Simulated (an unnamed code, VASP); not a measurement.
## Two plane-wave programs on C

```xyz
12
Lattice="2.5503 0.0000 0.0000 -1.2752 2.2086 0.0000 0.0000 0.0000 11.6772" Properties=species:S:1:pos:R:3 pbc="T T T"
C     0.0000    0.0000    2.1820
C     0.0000    0.0000    8.0206
C     0.0000    0.0000    3.6566
C     0.0000    0.0000    9.4952
C     0.0000    1.4724    6.0812
C     1.2752    0.7362    0.2426
C     0.0000    1.4724   11.4346
C     1.2752    0.7362    5.5960
C     0.0000    1.4724    7.5325
C     1.2752    0.7362    1.6939
C     0.0000    1.4724    9.9833
C     1.2752    0.7362    4.1447
```

Alike in both runs: task single point; functional LDA; k mesh 12 × 12 × 2; occupations gaussian, width 0.05 eV; no spin polarisation.

|  | VASP | unnamed code |
| --- | --- | --- |
| version | VASP 6.6.1 | unnamed code |
| potentials or method | VASP PAW LDA potentials, release 64 (C), cutoff 520 eV | scalar-relativistic, plane waves, PAW |
| valence electrons in the cell | 48 | 48 |

The unnamed code gave:

| Quantity | Value |
| --- | --- |
| gap on the k mesh at the Fermi level (eV) | 3.60 |
| least direct gap on the mesh (eV) | 4.53 |
| pressure (GPa) | 6.1 |
| traceless stress, the component that is largest in VASP (GPa) | 66.72 |
| rms of the force components (eV/Å) | 0.384 |

Problem. What did VASP give for the same quantities?

Solution. gap on the k mesh at the Fermi level (eV): 3.59; least direct gap on the mesh (eV): 4.53; pressure (GPa): 7.8; traceless stress, the component that is largest in VASP (GPa): 67.03; rms of the force components (eV/Å): 0.398.

LDA's correlation is that of Perdew and Zunger in VASP and of Perdew and Wang (1992) in the unnamed code. Atom by atom the forces differ by 0.014 eV/Å (rms over components).

Time and hardware:

- unnamed code: 6.5 s of wall time on 2 threads of an Arm Neoverse N1, started by `dft run input.yaml --threads 2 --pin off --max-ram 4096MiB --backend cpu --events-out ev --progress --plain --runs-dir out`.

Each run was timed once on a shared host, so it is rough. A time includes anything else that the run computed. The unnamed code was a development build. These times show the scale of the cost.
